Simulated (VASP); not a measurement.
# Be16B (a cell with a defect) in VASP: relaxation of the atoms with PBE

Aim: the relaxation of the atoms of Be16B (a cell with a defect) with PBE.

Everything below comes from runs of VASP 6.6.1. Logs are shortened: lines on timing, memory, paths and dates and some standing lists are left out, and cuts for length are marked.

**1. The cell of the first run**

The cell holds a defect, 17 atoms: a = 4.580 Å, b = 3.966 Å, c = 7.177 Å, α = 90.00°, β = 90.00°, γ = 90.00°.

**2. Relaxation of the atoms, PBE**

The input, INCAR:

```
  ALGO = Normal
  EDIFF = 1E-7
  EDIFFG = -0.03
  ENCUT = 520
  GGA = PE
  IBRION = 2
  ISIF = 2
  ISMEAR = 0
  LASPH = T
  LCHARG = F
  LREAL = Auto
  LWAVE = F
  NELM = 80
  NSW = 80
  PREC = Accurate
  SIGMA = 0.1
```

The input, KPOINTS:

```
k-points
0
Gamma
  5 5 3
```

The input, POSCAR:

```
Be16B
1.0
   -2.2900000000     -3.9663960000      0.0000000000
    3.4350000000     -1.9831980000      0.0000000000
    0.0000000000      0.0000000000      7.1768600000
Be B
16 1
Direct
    0.7500000000      0.5000000000      0.0000000000
    0.5000000000      0.3333333000      0.2500000000
    0.7500000000      0.5000000000      0.5000000000
    0.5000000000      0.3333333000      0.7500000000
    0.5000000000      0.0000000000      0.0000000000
    0.2500000000      0.8333333000      0.2500000000
    0.5000000000      0.0000000000      0.5000000000
    0.2500000000      0.8333333000      0.7500000000
    0.2500000000      0.5000000000      0.0000000000
    0.0000000000      0.3333333000      0.2500000000
    0.2500000000      0.5000000000      0.5000000000
    0.0000000000      0.3333333000      0.7500000000
    0.0000000000      0.0000000000      0.0000000000
    0.7500000000      0.8333333000      0.2500000000
    0.0000000000      0.0000000000      0.5000000000
    0.7500000000      0.8333333000      0.7500000000
    0.7531228000      0.1623563000      0.3766541000
```

Potentials or basis: VASP PAW PBE potentials, release 64 (Be, B).

Launch:

```bash
> cat potpaw_PBE.64/Be/POTCAR potpaw_PBE.64/B/POTCAR > POTCAR
> mpirun -np 1 vasp_std > vasp.out
```

OUTCAR:

```text
EDIFF = 1E-7
   EDIFFG = -0.03
   ENCUT = 520
   GGA = PE
   IBRION = 2
   ISIF = 2
   ISMEAR = 0
   LASPH = T
   LREAL = Auto
   NELM = 80
   NSW = 80
   PREC = Accurate

 ion  position               nearest neighbor table
   1  0.750  0.500  0.000-  14 2.23  16 2.23   2 2.23   4 2.23  10 2.23  12 2.23   9 2.29  13 2.29
                             5 2.29   9 2.29  13 2.29   5 2.29
   2  0.500  0.333  0.250-  17 1.62   7 2.23   5 2.23   3 2.23   1 2.23  11 2.23   9 2.23  14 2.29
                            10 2.29   6 2.29  10 2.29  14 2.29   6 2.29
   3  0.750  0.500  0.500-  17 1.61  16 2.23  14 2.23   4 2.23   2 2.23  12 2.23  10 2.23  11 2.29
                            15 2.29   7 2.29  11 2.29  15 2.29   7 2.29
   4  0.500  0.333  0.750-   5 2.23   7 2.23   1 2.23   3 2.23   9 2.23  11 2.23  12 2.29  16 2.29
                             8 2.29  12 2.29  16 2.29   8 2.29
   5  0.500  0.000  0.000-   2 2.23   4 2.23   6 2.23   8 2.23  14 2.23  16 2.23   1 2.29  13 2.29
                             9 2.29  13 2.29   9 2.29   1 2.29
   6  0.250  0.833  0.250-   9 2.23  11 2.23   5 2.23   7 2.23  13 2.23  15 2.23  14 2.29   2 2.29
                            10 2.29  14 2.29  10 2.29   2 2.29
   7  0.500  0.000  0.500-  17 1.59   4 2.23   2 2.23   8 2.23   6 2.23  16 2.23  14 2.23   3 2.29
                            15 2.29  11 2.29  15 2.29  11 2.29   3 2.29
   8  0.250  0.833  0.750-   9 2.23  11 2.23   5 2.23   7 2.23  13 2.23  15 2.23   4 2.29  16 2.29
                            12 2.29  16 2.29  12 2.29   4 2.29
   9  0.250  0.500  0.000-   6 2.23   8 2.23  10 2.23  12 2.23   2 2.23   4 2.23   1 2.29   5 2.29
                            13 2.29   1 2.29  13 2.29   5 2.29
  10  0.000  0.333  0.250-  17 1.60  15 2.23  13 2.23  11 2.23   9 2.23   3 2.23   1 2.23   6 2.29
                             2 2.29  14 2.29   2 2.29  14 2.29   6 2.29
  11  0.250  0.500  0.500-   6 2.23   8 2.23  10 2.23  12 2.23   2 2.23   4 2.23   7 2.29   3 2.29
                            15 2.29   3 2.29  15 2.29   7 2.29
  12  0.000  0.333  0.750-  13 2.23  15 2.23   9 2.23  11 2.23   1 2.23   3 2.23   4 2.29   8 2.29
                            16 2.29   4 2.29  16 2.29   8 2.29
  13  0.000  0.000  0.000-  10 2.23  12 2.23  14 2.23  16 2.23   6 2.23   8 2.23   5 2.29   9 2.29
                             1 2.29   5 2.29   9 2.29   1 2.29
  14  0.750  0.833  0.250-  17 1.59   3 2.23   1 2.23  15 2.23  13 2.23   7 2.23   5 2.23  10 2.29
                             6 2.29   2 2.29   6 2.29  10 2.29   2 2.29
  15  0.000  0.000  0.500-  17 1.57  12 2.23  10 2.23  16 2.23  14 2.23   8 2.23   6 2.23   7 2.29
                            11 2.29   3 2.29   7 2.29  11 2.29   3 2.29
  16  0.750  0.833  0.750-   1 2.23   3 2.23  13 2.23  15 2.23   5 2.23   7 2.23   8 2.29  12 2.29
                             4 2.29   8 2.29  12 2.29   4 2.29
  17  0.753  0.162  0.377-  15 1.57  14 1.59   7 1.59  10 1.60   3 1.61   2 1.62

  LATTYP: Found a simple orthorhombic cell.
 ALAT       =     3.9663962620
 B/A-ratio  =     1.1547004875
 C/A-ratio  =     1.8094157835

  Lattice vectors:

 A1 = (  -3.4350000000,   1.9831980000,   0.0000000000)
 A2 = (  -2.2900000000,  -3.9663960000,   0.0000000000)
 A3 = (   0.0000000000,   0.0000000000,   7.1768600000)

Analysis of symmetry for initial positions (statically):
=====================================================================
 Subroutine PRICEL returns:
 Original cell was already a primitive cell.

 Routine SETGRP: Setting up the symmetry group for a
 simple orthorhombic supercell.

 Subroutine GETGRP returns: Found  1 space group operations
 (whereof  1 operations were pure point group operations)
 out of a pool of  8 trial point group operations.

The static configuration has the point symmetry C_1 .

Analysis of symmetry for dynamics (positions and initial velocities):
=====================================================================
 Subroutine PRICEL returns:
 Original cell was already a primitive cell.

 Routine SETGRP: Setting up the symmetry group for a
 simple orthorhombic supercell.

 Subroutine GETGRP returns: Found  1 space group operations
 (whereof  1 operations were pure point group operations)
 out of a pool of  8 trial point group operations.

The dynamic configuration has the point symmetry C_1 .

 Subroutine INISYM returns: Found  1 space group operations
 (whereof  1 operations are pure point group operations),
 and found     1 'primitive' translations

----------------------------------------------------------------------------------------

                                     Primitive cell

  volume of cell :     130.3755

  direct lattice vectors                    reciprocal lattice vectors
    -2.290000000 -3.966396000  0.000000000    -0.109170306 -0.189088533  0.000000000
     3.435000000 -1.983198000  0.000000000     0.218340611 -0.126059022  0.000000000
     0.000000000  0.000000000  7.176860000     0.000000000  0.000000000  0.139336702

  length of vectors
     4.579999697  3.966396262  7.176860000     0.218340626  0.252118027  0.139336702

  position of ions in fractional coordinates (direct lattice)
     0.750000000  0.500000000  0.000000000
     0.500000000  0.333333300  0.250000000
     0.750000000  0.500000000  0.500000000
     0.500000000  0.333333300  0.750000000
     0.500000000  0.000000000  0.000000000
     0.250000000  0.833333300  0.250000000
[... 9 lines left out ...]
     0.750000000  0.833333300  0.750000000
     0.753122800  0.162356300  0.376654100

  ion indices of the primitive-cell ions
   primitive index   ion index
                 1           1
                 2           2
                 3           3
                 4           4
                 5           5
                 6           6
[... 9 lines left out ...]
                16          16
                17          17

----------------------------------------------------------------------------------------

 KPOINTS: k-points

Automatic generation of k-mesh.
 Grid dimensions read from file:
 generate k-points for:    5    5    3

 Generating k-lattice:

  Cartesian coordinates                     Fractional coordinates (reciprocal lattice)
    -0.021834061 -0.037817707  0.000000000     0.200000000  0.000000000  0.000000000
     0.043668122 -0.025211804  0.000000000     0.000000000  0.200000000  0.000000000
     0.000000000  0.000000000  0.046445567     0.000000000  0.000000000  0.333333333

  Length of vectors
     0.043668125  0.050423605  0.046445567

  Shift w.r.t. Gamma in fractional coordinates (k-lattice)
     0.000000000  0.000000000  0.000000000

 Subroutine IBZKPT returns following result:
 ===========================================

 Found     38 irreducible k-points:

 Following reciprocal coordinates:
            Coordinates               Weight
  0.000000  0.000000  0.000000      1.000000
  0.200000  0.000000  0.000000      2.000000
  0.400000  0.000000  0.000000      2.000000
  0.000000  0.200000  0.000000      2.000000
  0.200000  0.200000  0.000000      2.000000
 -0.200000  0.200000  0.000000      2.000000
[... 16 lines left out ...]
  0.200000 -0.200000 -0.333333      2.000000
 -0.200000 -0.200000  0.333333      2.000000
 [... further k-points ...]
   k-points           NKPTS =     38   k-points in BZ     NKDIM =     38   number of bands    NBANDS=     26
   number of dos      NEDOS =    301   number of ions     NIONS =     17
   total plane-waves  NPLWV =  58320
   dimension x,y,z NGX =    36 NGY =   30 NGZ =   54
   dimension x,y,z NGXF=    72 NGYF=   60 NGZF=  108
   ions per type =              16   1
   NGX,Y,Z   is equivalent  to a cutoff of  13.07, 12.57, 12.51 a.u.
   NGXF,Y,Z  is equivalent  to a cutoff of  26.13, 25.15, 25.02 a.u.
 SYSTEM =  unknown system
   PREC   = accura    normal or accurate (medium, high low for compatibility)
   ISTART =      0    job   : 0-new  1-cont  2-samecut
   ICHARG =      2    charge: 1-file 2-atom 10-const
   ISPIN  =      1    spin polarized calculation?
   LNONCOLLINEAR =      F non collinear calculations
   LSORBIT =      F    spin-orbit coupling
   LASPH  =      T    aspherical Exc in radial PAW
   ENCUT  =  520.0 eV  38.22 Ry    6.18 a.u.   8.52  7.37 13.34*2*pi/ulx,y,z
   NELM   =     80;   NELMIN=  2; NELMDL= -5     # of ELM steps
   EDIFF  = 0.1E-06   stopping-criterion for ELM
   LREAL  =      T    real-space projection
   EDIFFG = -.3E-01   stopping-criterion for IOM
   NSW    =     80    number of steps for IOM
   IBRION =      2    ionic relax: 0-MD 1-quasi-New 2-CG
   NFREE  =      1    steps in history (QN), initial steepest desc. (CG)
   ISIF   =      2    stress and relaxation
   ISYM   =      2    0-nonsym 1-usesym 2-fastsym
   POTIM  = 0.5000    time-step for ionic-motion
   TEBEG  =    0.0;   TEEND  =   0.0 temperature during run
   PSTRESS=    0.0 pullay stress
   NELECT =      35.0000    total number of electrons
   NUPDOWN=      -1.0000    fix difference up-down
   EMIN   =  10.00;   EMAX   =-10.00  energy-range for DOS
   EFERMI =   0.00;   METHOD = LEGACY
   ISMEAR =     0;   SIGMA  =   0.10  broadening in eV -4-tet -1-fermi 0-gaus
   EFERMI_NEDOS =   21; number of points for ismear=-14 and -15
   IALGO  =     38    algorithm
   IMIX   =      4    mixing-type and parameters
     AMIX     =   0.40;   BMIX     =  1.00
     AMIX_MAG =   1.60;   BMIX_MAG =  1.00
  volume/ion in A,a.u.               =       7.67        51.75
  Fermi-wavevector in a.u.,A,eV,Ry     =   1.056085  1.995711 15.174786  1.115315
  Thomas-Fermi vector in A             =   2.191307
   LORBIT       =      0    0 simple, 1 ext, 2 COOP (PROOUT), +10 PAW based schemes
   GGA     = PE    functional components
   LHFCALC =     F    Hartree Fock is set to
   AEXX    =    0.0000 exact exchange contribution
   IVDW    =     0    specifies the selected vdW correction
   LEPSILON=     F    determine dielectric tensor
   LRPA    =     F    only Hartree local field effects (RPA)
 conjugate gradient relaxation of ions
 non-spin polarized calculation
 Gauss-broadening in eV      SIGMA  =   0.10
  energy-cutoff  :      520.00
  volume of cell :      130.38
 maximum number of plane-waves:      3529
 NGX is ok and might be reduce to    36

--------------------------------------- Ionic step        1  -------------------------------------------

 number of electron      35.0000000 magnetization

 Free energy of the ion-electron system (eV)
  ---------------------------------------------------
  ext. energy  EPLUGINS =         0.00000000
  ---------------------------------------------------
  free energy    TOTEN  =       -61.06866667 eV

  energy without entropy =      -61.05189049  energy(sigma->0) =      -61.06027858

------------------------ aborting loop because EDIFF is reached ----------------------------------------

  FORCE on cell =-STRESS in cart. coord.  units (eV):
  Direction    XX          YY          ZZ          XY          YZ          ZX
  --------------------------------------------------------------------------------------
  -------------------------------------------------------------------------------------
  Total        9.7835740     11.0300197     16.8731570      1.1072821     -0.8166533      1.3375485
  in kB      120.2297905    135.5472927    207.3532778     13.6073276    -10.0358067     16.4370578
  external PRESSURE =     154.3767870 kB  Pullay stress =       0.0000000 kB
[... 134 lines left out ...]
  FREE ENERGIE OF THE ION-ELECTRON SYSTEM (eV)
  ---------------------------------------------------
  free  energy   TOTEN  =       -62.4320884557 eV

  energy  without entropy=      -62.4072396945  energy(sigma->0) =      -62.41966408

[... ionic steps 4 to 9 ...]

--------------------------------------- Ionic step       10  -------------------------------------------

 number of electron      35.0000000 magnetization

------------------------ aborting loop because EDIFF is reached ----------------------------------------
[... 97 lines left out ...]
--------------------------------------- Ionic step       12  -------------------------------------------

 number of electron      35.0000000 magnetization

 Free energy of the ion-electron system (eV)
  ---------------------------------------------------
  ext. energy  EPLUGINS =         0.00000000
  ---------------------------------------------------
  free energy    TOTEN  =       -62.56601670 eV

  energy without entropy =      -62.54482995  energy(sigma->0) =      -62.55542333

 E-fermi :   7.3497     XC(G=0): -10.7377

 val. band max:        7.3493737518   @ k =   0.0000   0.2000   0.3333
 cond. band min:       7.3632342463   @ k =   0.2000   0.0000   0.0000
 fundamental gap:      0.0138604944
 Fermi energy:         7.3497185122

 k-point     1 :       0.0000    0.0000    0.0000
  band No.  band energies     occupation
      1      -4.7656      2.00000
      2      -2.7327      2.00000
      3      -2.2498      2.00000
      4       0.4578      2.00000
      5       0.7009      2.00000
      6       1.7699      2.00000
[... 685 lines left out ...]
     25      10.7445      0.00000
     26      11.1245      0.00000

 [... further k-points ...]
[... 5 lines left out ...]
  --------------------------------------------------------------------------------------
  -------------------------------------------------------------------------------------
  Total        4.0297313      6.5321779     14.4507791      2.1368069     -1.0887075      1.8481299
  in kB       49.5211419     80.2735673    177.5848122     26.2591005    -13.3790656     22.7115643
  external PRESSURE =     102.4598404 kB  Pullay stress =       0.0000000 kB
[... 32 lines left out ...]
  FREE ENERGIE OF THE ION-ELECTRON SYSTEM (eV)
  ---------------------------------------------------
  free  energy   TOTEN  =       -62.5660167027 eV

  energy  without entropy=      -62.5448299491  energy(sigma->0) =      -62.55542333

 reached required accuracy - stopping structural energy minimisation
```

Run time: 40 min. Hardware: 1 thread of Oxide Virtual Turin-like, shared host; peak memory 0.25 GiB.

Results:

```
Free energy                  : -62.5660 eV
Energy gained by relaxing    : 88.1 meV/atom
Ionic steps                  : 12
Pressure after relaxing      : 10.2 GPa
Largest force after relaxing : 0.026 eV/Å
Band gap on the k mesh       : zero (an odd number of electrons rules out a gap without spin polarisation)
```

Forces in eV/Å, atoms in the order of the input:
```
Be   0.010 -0.006 -0.003
Be  -0.003 -0.020 -0.008
Be   0.013 -0.009  0.004
Be   0.014 -0.014  0.016
Be  -0.017  0.005 -0.017
Be   0.003 -0.003  0.025
Be  -0.013  0.002  0.018
Be   0.009 -0.005  0.006
Be  -0.008  0.004 -0.008
Be   0.016  0.021 -0.003
Be  -0.001 -0.001 -0.025
Be   0.018 -0.006  0.016
Be  -0.013  0.011 -0.015
Be  -0.002 -0.001  0.002
Be  -0.004  0.012  0.015
Be  -0.013  0.009  0.001
B   -0.008  0.000 -0.024
```

Stress tensor (GPa, compression positive):
```
 4.95  2.63  2.27
 2.63  8.03 -1.34
 2.27 -1.34 17.76
```

The path:
```tsv
step	energy change (eV)	largest force (eV/Å)	pressure (GPa)
1	0.0000	3.7869	15.44
2	-1.3620	1.2039	10.39
3	-1.3634	1.1662	10.45
4	-1.4296	0.9209	10.19
5	-1.4367	0.4389	10.21
6	-1.4710	0.2396	10.19
7	-1.4781	0.2195	10.22
8	-1.4889	0.1492	10.22
9	-1.4919	0.3260	10.23
10	-1.4964	0.0816	10.24
11	-1.4965	0.0590	10.24
12	-1.4974	0.0264	10.25
```

Final structure:
```yaml
crystal:
  lattice:
    - [-2.29000, -3.96640, 0.00000]
    - [3.43500, -1.98320, 0.00000]
    - [0.00000, 0.00000, 7.17686]
  atoms:
    - { symbol: Be, position: [0.75011, 0.49920, 0.99026] }
    - { symbol: Be, position: [0.47947, 0.33837, 0.23119] }
    - { symbol: Be, position: [0.75007, 0.52530, 0.51891] }
    - { symbol: Be, position: [0.49467, 0.33715, 0.75493] }
    - { symbol: Be, position: [0.49455, 0.99605, 0.99507] }
    - { symbol: Be, position: [0.24982, 0.82061, 0.24790] }
    - { symbol: Be, position: [0.47884, 0.99402, 0.51934] }
    - { symbol: Be, position: [0.25030, 0.83236, 0.75706] }
    - { symbol: Be, position: [0.25027, 0.50057, 0.99349] }
    - { symbol: Be, position: [0.02127, 0.33878, 0.23088] }
    - { symbol: Be, position: [0.25003, 0.51225, 0.50281] }
    - { symbol: Be, position: [0.00552, 0.33735, 0.75499] }
    - { symbol: Be, position: [0.00556, 0.99591, 0.99503] }
    - { symbol: Be, position: [0.74984, 0.80828, 0.22991] }
    - { symbol: Be, position: [0.02194, 0.99389, 0.51970] }
    - { symbol: Be, position: [0.75017, 0.83364, 0.75968] }
    - { symbol: B, position: [0.75069, 0.16531, 0.37549] }
```
